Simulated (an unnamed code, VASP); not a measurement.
## One calculation of K4Ru, two programs

```xyz
5
Lattice="5.6700 0.0000 0.0000 0.0000 5.6700 0.0000 0.0000 0.0000 5.6700" Properties=species:S:1:pos:R:3 pbc="T T T"
K     2.8350    0.0000    0.0000
K     0.0000    2.8350    0.0000
K     0.0000    0.0000    2.8350
K     2.8350    2.8350    2.8350
Ru    0.0000    0.0000    0.0000
```

Alike in both runs: task relaxation of cell and atoms; functional PBE; k mesh 4 × 4 × 4; occupations gaussian, width 0.1 eV; no spin polarisation.

|  | VASP | unnamed code |
| --- | --- | --- |
| version | VASP 6.6.1 | unnamed code |
| potentials or method | VASP PAW PBE potentials, release 64 (K_sv, Ru_sv), cutoff 600 eV | scalar-relativistic, plane waves, PAW |
| valence electrons in the cell | 52 | 52 |

|  | VASP | unnamed code | unnamed code less VASP |
| --- | --- | --- | --- |
| gap on the k mesh at the Fermi level, each at its own relaxed structure (eV) | none | none | - |
| relaxed volume (Å³/atom) | 50.05 | 49.12 | -0.934 |
| relaxed cell length with the largest relative difference (Å) | 6.302 | 6.262 | -0.0394 |

A gap of «none» marks a metal or a gap that the smearing closes.

Noted on VASP's run: the volume moved by over 15 %.

Time and hardware:

- unnamed code: 35 s of wall time on 1 thread of an Arm Neoverse N1, started by `dft run input.yaml --threads 1 --pin off --max-ram 2048MiB --backend cpu --events-out ev --progress --plain --runs-dir out`.

Each time is that of a single run on a shared host, so it is rough. The unnamed code's time covers its whole relaxation, of 5 steps. The unnamed code was a development build.
